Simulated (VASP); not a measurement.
# WS2 in VASP: notebook

WS2 is run at these levels: PBEsol; tasks: single point.

All numbers are computed with VASP 6.6.1; they aren't measurements. Logs are shortened: lines on timing, memory, paths and dates and some standing lists are left out, and cuts for length are marked.

## 1. The cell of the first run

The cell holds a slab with vacuum, 6 atoms: a = 3.118 Å, b = 3.118 Å, c = 23.186 Å, α = 90.00°, β = 90.00°, γ = 120.00°.

## 2. Single point, PBEsol

Contents of INCAR:

```
PREC = Accurate
ENCUT = 500
EDIFF = 1E-6
ISMEAR = 1
SIGMA = 0.1
LREAL = False
LASPH = True
NELM = 120
ALGO = Normal
ISIF = 2
LWAVE = False
LCHARG = False
GGA = PS
NBANDS = 35
GGA_COMPAT = False
```

Contents of KPOINTS:

```
regular mesh
0
Gamma
  8 8 1
```

Contents of POSCAR:

```
WS2
1.0
    3.1182268865      0.0000000000      0.0000000000
   -1.5591134433      2.7004637000      0.0000000000
    0.0000000000      0.0000000000     23.1855916902
W S
2 4
Direct
    0.3333333333      0.6666666667      0.6373175400
    0.6666666667      0.3333333333      0.3626824600
    0.3333333333      0.6666666667      0.2968161100
    0.6666666667      0.3333333333      0.5714418300
    0.3333333333      0.6666666667      0.4285581700
    0.6666666667      0.3333333333      0.7031838900
```

Potentials or basis: VASP PAW PBE potentials, release 64 (W_sv, S).

The run is started by

```
$ cat potpaw_PBE.64/W_sv/POTCAR potpaw_PBE.64/S/POTCAR > POTCAR
$ mpirun -np 1 vasp_std > vasp.out
```

OUTCAR:

```text
PREC = Accurate
   ENCUT = 500
   EDIFF = 1E-6
   ISMEAR = 1
   LREAL = False
   LASPH = True
   NELM = 120
   ISIF = 2
   GGA = PS

 ion  position               nearest neighbor table
   1  0.333  0.667  0.637-   6 2.36   6 2.36   6 2.36   4 2.36   4 2.36   4 2.36
   2  0.667  0.333  0.363-   3 2.36   3 2.36   3 2.36   5 2.36   5 2.36   5 2.36
   3  0.333  0.667  0.297-   2 2.36   2 2.36   2 2.36
   4  0.667  0.333  0.571-   1 2.36   1 2.36   1 2.36
   5  0.333  0.667  0.429-   2 2.36   2 2.36   2 2.36
   6  0.667  0.333  0.703-   1 2.36   1 2.36   1 2.36

  LATTYP: Found a hexagonal cell.
 ALAT       =     3.1182268865
 C/A-ratio  =     7.4355050271

  Lattice vectors:

 A1 = (   3.1182268865,   0.0000000000,   0.0000000000)
 A2 = (  -1.5591134433,   2.7004637000,   0.0000000000)
 A3 = (   0.0000000000,   0.0000000000,  23.1855916902)

Analysis of symmetry for initial positions (statically):
=====================================================================
 Subroutine PRICEL returns:
 Original cell was already a primitive cell.

 Routine SETGRP: Setting up the symmetry group for a
 hexagonal supercell.

 Subroutine GETGRP returns: Found 12 space group operations
 (whereof 12 operations were pure point group operations)
 out of a pool of 24 trial point group operations.

The static configuration has the point symmetry D_3d.

Analysis of symmetry for dynamics (positions and initial velocities):
=====================================================================
 Subroutine PRICEL returns:
 Original cell was already a primitive cell.

 Routine SETGRP: Setting up the symmetry group for a
 hexagonal supercell.

 Subroutine GETGRP returns: Found 12 space group operations
 (whereof 12 operations were pure point group operations)
 out of a pool of 24 trial point group operations.

The dynamic configuration has the point symmetry D_3d.

 Subroutine INISYM returns: Found 12 space group operations
 (whereof 12 operations are pure point group operations),
 and found     1 'primitive' translations

----------------------------------------------------------------------------------------

                                     Primitive cell

  volume of cell :     195.2380

  direct lattice vectors                    reciprocal lattice vectors
     3.118226887  0.000000000  0.000000000     0.320695073  0.185153387  0.000000000
    -1.559113443  2.700463700  0.000000000     0.000000000  0.370306774  0.000000000
     0.000000000  0.000000000 23.185591690     0.000000000  0.000000000  0.043130234

  length of vectors
     3.118226887  3.118226888 23.185591690     0.370306774  0.370306774  0.043130234

  position of ions in fractional coordinates (direct lattice)
     0.333333333  0.666666667  0.637317540
     0.666666667  0.333333333  0.362682460
     0.333333333  0.666666667  0.296816110
     0.666666667  0.333333333  0.571441830
     0.333333333  0.666666667  0.428558170
     0.666666667  0.333333333  0.703183890

  ion indices of the primitive-cell ions
   primitive index   ion index
                 1           1
                 2           2
                 3           3
                 4           4
                 5           5
                 6           6

----------------------------------------------------------------------------------------

 KPOINTS: regular mesh

Automatic generation of k-mesh.
 Grid dimensions read from file:
 generate k-points for:    8    8    1

 Generating k-lattice:

  Cartesian coordinates                     Fractional coordinates (reciprocal lattice)
     0.040086884  0.023144173  0.000000000     0.125000000  0.000000000  0.000000000
     0.000000000  0.046288347  0.000000000     0.000000000  0.125000000  0.000000000
     0.000000000  0.000000000  0.043130234     0.000000000  0.000000000  1.000000000

  Length of vectors
     0.046288347  0.046288347  0.043130234

  Shift w.r.t. Gamma in fractional coordinates (k-lattice)
     0.000000000  0.000000000  0.000000000

 Subroutine IBZKPT returns following result:
 ===========================================

 Found     10 irreducible k-points:

 Following reciprocal coordinates:
            Coordinates               Weight
  0.000000  0.000000  0.000000      1.000000
  0.125000  0.000000  0.000000      6.000000
  0.250000  0.000000  0.000000      6.000000
  0.375000  0.000000  0.000000      6.000000
  0.500000  0.000000  0.000000      3.000000
  0.125000  0.125000  0.000000      6.000000
  0.250000  0.125000  0.000000     12.000000
  0.375000  0.125000  0.000000     12.000000
  0.250000  0.250000  0.000000      6.000000
  0.375000  0.250000  0.000000      6.000000
   k-points           NKPTS =     10   k-points in BZ     NKDIM =     10   number of bands    NBANDS=     35
   number of dos      NEDOS =    301   number of ions     NIONS =      6
   total plane-waves  NPLWV = 103680
   dimension x,y,z NGX =    24 NGY =   24 NGZ =  180
   dimension x,y,z NGXF=    48 NGYF=   48 NGZF=  360
   ions per type =               2   4
   NGX,Y,Z   is equivalent  to a cutoff of  12.80, 12.80, 12.91 a.u.
   NGXF,Y,Z  is equivalent  to a cutoff of  25.59, 25.59, 25.81 a.u.
 SYSTEM =  unknown system
   PREC   = accura    normal or accurate (medium, high low for compatibility)
   ISTART =      0    job   : 0-new  1-cont  2-samecut
   ICHARG =      2    charge: 1-file 2-atom 10-const
   ISPIN  =      1    spin polarized calculation?
   LNONCOLLINEAR =      F non collinear calculations
   LSORBIT =      F    spin-orbit coupling
   LASPH  =      T    aspherical Exc in radial PAW
   ENCUT  =  500.0 eV  36.75 Ry    6.06 a.u.   5.69  5.69 42.27*2*pi/ulx,y,z
   NELM   =    120;   NELMIN=  2; NELMDL= -5     # of ELM steps
   EDIFF  = 0.1E-05   stopping-criterion for ELM
   LREAL  =      F    real-space projection
   EDIFFG = 0.1E-04   stopping-criterion for IOM
   NSW    =      0    number of steps for IOM
   IBRION =     -1    ionic relax: 0-MD 1-quasi-New 2-CG
   NFREE  =      0    steps in history (QN), initial steepest desc. (CG)
   ISIF   =      2    stress and relaxation
   ISYM   =      2    0-nonsym 1-usesym 2-fastsym
   POTIM  = 0.5000    time-step for ionic-motion
   TEBEG  =    0.0;   TEEND  =   0.0 temperature during run
   PSTRESS=    0.0 pullay stress
   NELECT =      52.0000    total number of electrons
   NUPDOWN=      -1.0000    fix difference up-down
   EMIN   =  10.00;   EMAX   =-10.00  energy-range for DOS
   EFERMI =   0.00;   METHOD = LEGACY
   ISMEAR =     1;   SIGMA  =   0.10  broadening in eV -4-tet -1-fermi 0-gaus
   EFERMI_NEDOS =   21; number of points for ismear=-14 and -15
   IALGO  =     38    algorithm
   IMIX   =      4    mixing-type and parameters
     AMIX     =   0.40;   BMIX     =  1.00
     AMIX_MAG =   1.60;   BMIX_MAG =  1.00
  volume/ion in A,a.u.               =      32.54       219.59
  Fermi-wavevector in a.u.,A,eV,Ry     =   1.053306  1.990460 15.095030  1.109453
  Thomas-Fermi vector in A             =   2.188422
   LORBIT       =      0    0 simple, 1 ext, 2 COOP (PROOUT), +10 PAW based schemes
   GGA     = PS    functional components
   LHFCALC =     F    Hartree Fock is set to
   AEXX    =    0.0000 exact exchange contribution
   IVDW    =     0    specifies the selected vdW correction
   LEPSILON=     F    determine dielectric tensor
   LRPA    =     F    only Hartree local field effects (RPA)
 non-spin polarized calculation
 Methfessel and Paxton  Order N= 1 SIGMA  =   0.10
  energy-cutoff  :      500.00
  volume of cell :      195.24
 maximum number of plane-waves:      4996
 NGX is ok and might be reduce to    24

 number of electron      51.9999995 magnetization

 Free energy of the ion-electron system (eV)
  ---------------------------------------------------
  ext. energy  EPLUGINS =         0.00000000
  ---------------------------------------------------
  free energy    TOTEN  =       -50.39370105 eV

  energy without entropy =      -50.39379165  energy(sigma->0) =      -50.39373125

 E-fermi :   1.4850     XC(G=0):  -6.3773

 val. band max:        1.4008006704   @ k =   0.0000   0.0000   0.0000
 cond. band min:       3.1503677941   @ k =   0.2500   0.1250   0.0000
 fundamental gap:      1.7495671237
 Fermi energy:         1.4849884738

 k-point     1 :       0.0000    0.0000    0.0000
  band No.  band energies     occupation
      1     -72.7606      2.00000
      2     -72.7606      2.00000
      3     -37.0896      2.00000
      4     -37.0896      2.00000
      5     -36.8727      2.00000
      6     -36.8727      2.00000
[... 27 lines left out ...]
     34       4.4512      0.00000
     35       6.2771      0.00000

 k-point     2 :       0.1250    0.0000    0.0000
  band No.  band energies     occupation
      1     -72.7572      2.00000
      2     -72.7572      2.00000
      3     -37.0776      2.00000
      4     -37.0776      2.00000
      5     -36.9374      2.00000
      6     -36.9374      2.00000
[... 27 lines left out ...]
     34       4.6445      0.00000
     35       6.6792      0.00000

 k-point     3 :       0.2500    0.0000    0.0000
  band No.  band energies     occupation
      1     -72.7490      2.00000
      2     -72.7490      2.00000
      3     -37.0908      2.00000
      4     -37.0908      2.00000
      5     -37.0486      2.00000
      6     -37.0486      2.00000
[... 27 lines left out ...]
     34       5.5474      0.00000
     35       7.5590      0.00000

 k-point     4 :       0.3750    0.0000    0.0000
  band No.  band energies     occupation
      1     -72.7408      2.00000
      2     -72.7408      2.00000
      3     -37.2403      2.00000
      4     -37.2403      2.00000
      5     -37.0194      2.00000
      6     -37.0194      2.00000
[... 27 lines left out ...]
     34       6.1200      0.00000
     35       7.3166      0.00000

 k-point     5 :       0.5000    0.0000    0.0000
  band No.  band energies     occupation
      1     -72.7374      2.00000
      2     -72.7374      2.00000
      3     -37.3011      2.00000
      4     -37.3011      2.00000
      5     -37.0072      2.00000
      6     -37.0072      2.00000
[... 27 lines left out ...]
     34       6.2049      0.00000
     35       6.2992      0.00000

 k-point     6 :       0.1250    0.1250    0.0000
  band No.  band energies     occupation
      1     -72.7514      2.00000
      2     -72.7514      2.00000
      3     -37.0571      2.00000
      4     -37.0571      2.00000
      5     -37.0392      2.00000
      6     -37.0392      2.00000
[... 27 lines left out ...]
     34       5.5234      0.00000
     35       7.3104      0.00000

 k-point     7 :       0.2500    0.1250    0.0000
  band No.  band energies     occupation
      1     -72.7432      2.00000
      2     -72.7432      2.00000
      3     -37.1749      2.00000
      4     -37.1749      2.00000
      5     -37.0280      2.00000
      6     -37.0280      2.00000
[... 27 lines left out ...]
     34       6.2683      0.00000
     35       8.3694      0.00000

 k-point     8 :       0.3750    0.1250    0.0000
  band No.  band energies     occupation
      1     -72.7374      2.00000
      2     -72.7374      2.00000
      3     -37.2682      2.00000
      4     -37.2682      2.00000
      5     -37.0077      2.00000
      6     -37.0077      2.00000
[... 27 lines left out ...]
     34       6.1425      0.00000
     35       6.9911      0.00000

 k-point     9 :       0.2500    0.2500    0.0000
  band No.  band energies     occupation
      1     -72.7374      2.00000
      2     -72.7374      2.00000
      3     -37.2228      2.00000
      4     -37.2227      2.00000
      5     -37.0549      2.00000
      6     -37.0549      2.00000
[... 27 lines left out ...]
     34       6.7885      0.00000
     35       8.1272      0.00000

 k-point    10 :       0.3750    0.2500    0.0000
  band No.  band energies     occupation
      1     -72.7350      2.00000
      2     -72.7350      2.00000
      3     -37.2277      2.00000
      4     -37.2277      2.00000
      5     -37.1044      2.00000
      6     -37.1044      2.00000
[... 27 lines left out ...]
     34       6.9475      0.00000
     35       7.5505      0.00000

------------------------ aborting loop because EDIFF is reached ----------------------------------------

  FORCE on cell =-STRESS in cart. coord.  units (eV):
  Direction    XX          YY          ZZ          XY          YZ          ZX
  --------------------------------------------------------------------------------------
  -------------------------------------------------------------------------------------
  Total        4.4724435      4.4724435      6.7665781     -0.0000000      0.0000000      0.0000000
  in kB       36.7021247     36.7021247     55.5284359     -0.0000000      0.0000000      0.0000000
  external PRESSURE =      42.9775618 kB  Pullay stress =       0.0000000 kB

 VOLUME and BASIS-vectors are now :
 -----------------------------------------------------------------------------
  energy-cutoff  :      500.00
  volume of cell :      195.24
      direct lattice vectors                 reciprocal lattice vectors
     3.118226887  0.000000000  0.000000000     0.320695073  0.185153387  0.000000000
    -1.559113443  2.700463700  0.000000000     0.000000000  0.370306774  0.000000000
     0.000000000  0.000000000 23.185591690     0.000000000  0.000000000  0.043130234

 POSITION                                       TOTAL-FORCE (eV/Angst)
 -----------------------------------------------------------------------------------
     -0.00000      1.80031     14.77658         0.000000      0.000000      0.010087
      1.55911      0.90015      8.40901        -0.000000      0.000000     -0.010087
     -0.00000      1.80031      6.88186        -0.000000      0.000000     -1.116729
      1.55911      0.90015     13.24922         0.000000      0.000000     -1.133537
     -0.00000      1.80031      9.93637         0.000000     -0.000000      1.133537
      1.55911      0.90015     16.30373         0.000000      0.000000      1.116729
 -----------------------------------------------------------------------------------
    total drift:                                0.000000     -0.000000      0.000000

  FREE ENERGIE OF THE ION-ELECTRON SYSTEM (eV)
  ---------------------------------------------------
  free  energy   TOTEN  =       -50.3937010460 eV

  energy  without entropy=      -50.3937916476  energy(sigma->0) =      -50.39373125
```

Wall time 1.7 min (1 thread of Intel Xeon 8481C, shared host); peak memory 0.32 GiB.

Results:

| Quantity | Value |
| --- | --- |
| Free energy | -50.3937 eV |
| Largest force | 1.134 eV/Å |
| Band gap on the k mesh | 1.75 eV (least direct gap 2.41 eV) |

Forces in eV/Å, atoms in the order of the input:
```
W    0.000  0.000  0.010
W    0.000  0.000 -0.010
S    0.000  0.000 -1.117
S    0.000  0.000 -1.134
S    0.000  0.000  1.134
S    0.000  0.000  1.117
```

Levels at points of the mesh, in eV from the valence-band top:
```
           k point  band 23  band 24  band 25  band 26  band 27  band 28  band 29  band 30
(0.00, 0.00, 0.00)    -2.07    -2.07    -0.60     0.00     2.73     2.73     2.73     2.73
(0.50, 0.00, 0.00)    -1.64    -1.58    -1.37    -1.32     2.73     2.74     3.16     3.27
```

Caveat: there is no dipole correction, which matters where the two faces differ; the PAW data sets were made with another functional, which shifts forces and pressure a little; spin-orbit coupling is left out, which moves the levels of the heavy elements.

## 3. Single point, PBEsol

This run uses another cell than the first one.

Contents of INCAR:

```
SYSTEM = WS2
  PREC = Accurate
  ENCUT = 500
  EDIFF = 1E-6
  ISMEAR = 1
  SIGMA = 0.1
  LREAL = .FALSE.
  LASPH = .TRUE.
  NELM = 120
  ALGO = Normal
  ISIF = 2
  LWAVE = .FALSE.
  LCHARG = .FALSE.
  GGA = PS
  NBANDS = 35
  GGA_COMPAT = .FALSE.
```

Contents of KPOINTS:

```
regular mesh
0
G
  8 8 1
  0 0 0
```

POSCAR, as its differences from that of step 2:

```diff
@@ -2,5 +2,5 @@
 1.0
-    3.1182268865      0.0000000000      0.0000000000
-   -1.5591134433      2.7004637000      0.0000000000
-    0.0000000000      0.0000000000     23.1855916902
+    3.1618441004      0.0000000000      0.0000000000
+   -1.5809220502      2.7382373153      0.0000000000
+    0.0000000000      0.0000000000     23.5099077035
 W S
```

Potentials or basis: VASP PAW PBE potentials, release 64 (W_sv, S).

The run is started by

```
$ cat potpaw_PBE.64/W_sv/POTCAR potpaw_PBE.64/S/POTCAR > POTCAR
$ mpirun -np 1 vasp_std > vasp.out
```

Wall time 1.7 min (1 thread of Intel Xeon 8481C, shared host); peak memory 0.33 GiB.

It converged, with:

| Quantity | Value |
| --- | --- |
| Free energy | -50.5103 eV |
| Largest force | 0.301 eV/Å |
| Band gap on the k mesh | 1.72 eV (least direct gap 2.28 eV) |

Forces on the atoms (eV/Å):
```
W    0.000  0.000  0.008
W    0.000  0.000 -0.008
S    0.000  0.000 -0.279
S    0.000  0.000 -0.301
S    0.000  0.000  0.301
S    0.000  0.000  0.279
```

Levels at points of the mesh, in eV from the valence-band top:
| k point | band 24 | band 25 | band 26 | band 27 | band 28 | band 29 |
| --- | --- | --- | --- | --- | --- | --- |
| (0.00, 0.00, 0.00) | -1.99 | -0.53 | 0.00 | 2.62 | 2.62 | 2.63 |
| (0.50, 0.00, 0.00) | -1.58 | -1.31 | -1.26 | 2.58 | 2.60 | 3.01 |

Caveat: there is no dipole correction, which matters where the two faces differ; the PAW data sets were made with another functional, which shifts forces and pressure a little; spin-orbit coupling is left out, which moves the levels of the heavy elements.

## 4. Single point, PBEsol

This run uses another cell than the first one.

Contents of INCAR:

```
SYSTEM = WS2
PREC = Accurate
ENCUT = 500
EDIFF = 1E-6
ISMEAR = 1
SIGMA = 0.1
LREAL = .False.
LASPH = .True.
NELM = 120
ALGO = Normal
ISIF = 2
LWAVE = .False.
LCHARG = .False.
GGA = PS
NBANDS = 35
GGA_COMPAT = .False.
```

Contents of KPOINTS:

```
Automatic mesh
0
Gamma
  8 8 1
  0 0 0
```

POSCAR, as its differences from that of step 3:

```diff
@@ -2,5 +2,5 @@
 1.0
-    3.1618441004      0.0000000000      0.0000000000
-   -1.5809220502      2.7382373153      0.0000000000
-    0.0000000000      0.0000000000     23.5099077035
+    3.1401869543      0.0000000000      0.0000000000
+   -1.5700934772      2.7194816765      0.0000000000
+    0.0000000000      0.0000000000     23.3488758846
 W S
```

The run is started by

```
$ cat potpaw_PBE.64/W_sv/POTCAR potpaw_PBE.64/S/POTCAR > POTCAR
$ mpirun -np 1 vasp_std > vasp.out
```

Run time: 3.8 min. Hardware: 1 thread of Intel Xeon 8481C, shared host; peak memory 0.32 GiB.

It converged, with:

| Quantity | Value |
| --- | --- |
| Free energy | -50.4781 eV |
| Largest force | 0.701 eV/Å |
| Band gap on the k mesh | 1.74 eV (least direct gap 2.35 eV) |

Forces on the atoms (eV/Å):
```
W    0.000  0.000  0.009
W    0.000  0.000 -0.009
S    0.000  0.000 -0.681
S    0.000  0.000 -0.701
S    0.000  0.000  0.701
S    0.000  0.000  0.681
```

Levels at points of the mesh, in eV from the valence-band top:
```
           k point  band 24  band 25  band 26  band 27  band 28  band 29
(0.00, 0.00, 0.00)    -2.03    -0.56     0.00     2.67     2.67     2.68
(0.50, 0.00, 0.00)    -1.58    -1.34    -1.29     2.65     2.67     3.09
```

Caveat: there is no dipole correction, which matters where the two faces differ; the PAW data sets were made with another functional, which shifts forces and pressure a little; spin-orbit coupling is left out, which moves the levels of the heavy elements.

## 5. The runs side by side

| cell | gap on the mesh (eV) | largest force (eV/Å) |
| --- | --- | --- |
| a = 3.118, b = 3.118, c = 23.186 Å, angles 90.0, 90.0, 120.0°, 6 atoms | 1.75 | 1.13 |
| a = 3.162, b = 3.162, c = 23.510 Å, angles 90.0, 90.0, 120.0°, 6 atoms | 1.72 | 0.30 |
| a = 3.140, b = 3.140, c = 23.349 Å, angles 90.0, 90.0, 120.0°, 6 atoms | 1.74 | 0.70 |

Alike in all rows: task single point; level PBEsol; potentials or basis VASP PAW PBE potentials, release 64 (W_sv, S); no spin polarisation; k mesh 8 × 8 × 1; cutoff (eV) 500; smearing methfessel-paxton 0.1 eV.

Caveats: there is no dipole correction, which matters where the two faces differ; the PAW data sets were made with another functional, which shifts forces and pressure a little; spin-orbit coupling is left out, which moves the levels of the heavy elements.

Absolute energies hang on the potentials; compare differences alone.
